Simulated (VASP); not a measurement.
Write the native input for VASP 6.6.1 that does the following.

| Property | Result |
| --- | --- |
| Task | single point |
| Functional | PBEsol |
| Potentials or basis | VASP PAW PBE potentials, release 64 (Cr_pv) |
| Cutoff | 520 eV |
| k mesh | 16 × 16 × 4 |
| Occupations | fermi-dirac, width 0.1 eV |
| Spin | no spin polarisation |
| Dipole correction | no |
| Further INCAR settings | ALGO = Normal; EDIFF = 1e-06; NBANDS = 32 |

The structure of Cr lies in POSCAR:

```
Cr
1.0
    2.5056125439      0.0000000000      0.0000000000
   -1.2528062720      2.1699241151      0.0000000000
    0.0000000000      0.0000000000      8.7848902926
Cr
4
Direct
    1.0000000000      0.0000000000      0.0000000000
    1.0000000000      0.0000000000      0.5000000000
    0.3333333333      0.6666666667      0.2500000000
    0.6666666667      0.3333333333      0.7500000000
```

This cell differs from its parent crystal: volume scaled by 1.04.

These files were run (other wordings do the same):

INCAR

```
SYSTEM = Cr
PREC = Accurate ; ENCUT = 520
EDIFF = 1E-6 ; ISMEAR = -1
SIGMA = 0.1 ; LREAL = .False.
LASPH = .True. ; NELM = 80
ALGO = Normal ; ISIF = 2
LWAVE = .False. ; LCHARG = .False.
GGA = PS ; NBANDS = 32
```

KPOINTS

```
regular mesh
0
Gamma
  16 16 4
  0 0 0
```

Potentials or basis: VASP PAW PBE potentials, release 64 (Cr_pv).

Command:

```bash
$ cat potpaw_PBE.64/Cr_pv/POTCAR > POTCAR
$ mpirun -np 1 vasp_std > vasp.out
```

Results of the run:

```yaml
Pressure: -9.7 GPa
Band_gap_on_the_k_mesh: zero (band 24 reaches 11.08 eV, above the bottom of band 25 at 9.88 eV)
```

Caveat: the PAW data sets were made with another functional, which shifts forces and pressure a little; the run has no spin polarisation.

Wall time 2.9 min on 1 thread of Intel Xeon 6975P-C, on a shared host, peak memory 0.24 GiB.
